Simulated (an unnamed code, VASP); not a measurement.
## One calculation of Ir, two programs

```
Ir
1.0
     0.00000    1.91970    1.91970
     1.91970    0.00000    1.91970
     1.91970    1.91970    0.00000
Ir
1
Direct
  0.00000 0.00000 0.00000
```

Alike in both runs: task relaxation of cell and atoms; functional LDA; k mesh 23 × 23 × 23; occupations fermi-dirac, width 0.05 eV; no spin polarisation.

|  | VASP | unnamed code |
| --- | --- | --- |
| version | VASP 6.6.1 | unnamed code |
| potentials or method | VASP PAW LDA potentials, release 64 (Ir_sv_GW) | PAW with the unnamed code's default frozen-core files, scalar-relativistic |
| plane-wave cutoff (eV) | 560 | 420 |
| valence electrons in the cell | 17 | 17 |

The unnamed code gave:

```
relaxed volume (Å³/atom)                                                      : 13.84
relaxed length of the cell vector where the two differ most in proportion (Å) : 2.695
```

Problem. Estimate VASP's values.

Solution. Relaxed volume (Å³/atom): 13.83; relaxed length of the cell vector where the two differ most in proportion (Å): 2.694.

LDA's correlation is that of Perdew and Zunger in VASP and of Perdew and Wang (1992) in the unnamed code.

Neither program's run includes spin-orbit coupling.

Time and hardware:

|  | VASP | unnamed code |
| --- | --- | --- |
| wall time | not given | 17 s |
| run on | 1 core | 1 thread |
| processor | AMD EPYC 7R43 (Zen 3) | Arm Neoverse V1 |
| launch command | `mpirun -np 1 vasp_std > vasp.out` | `dft run input.yaml --threads 1 --pin off --max-ram 3072MiB --backend cpu --events-out ev --progress --plain --runs-dir out` |

Each run was timed once on a host shared with other jobs, which can slow it. The unnamed code's time covers its whole relaxation, of 5 steps. The unnamed code was a development build.
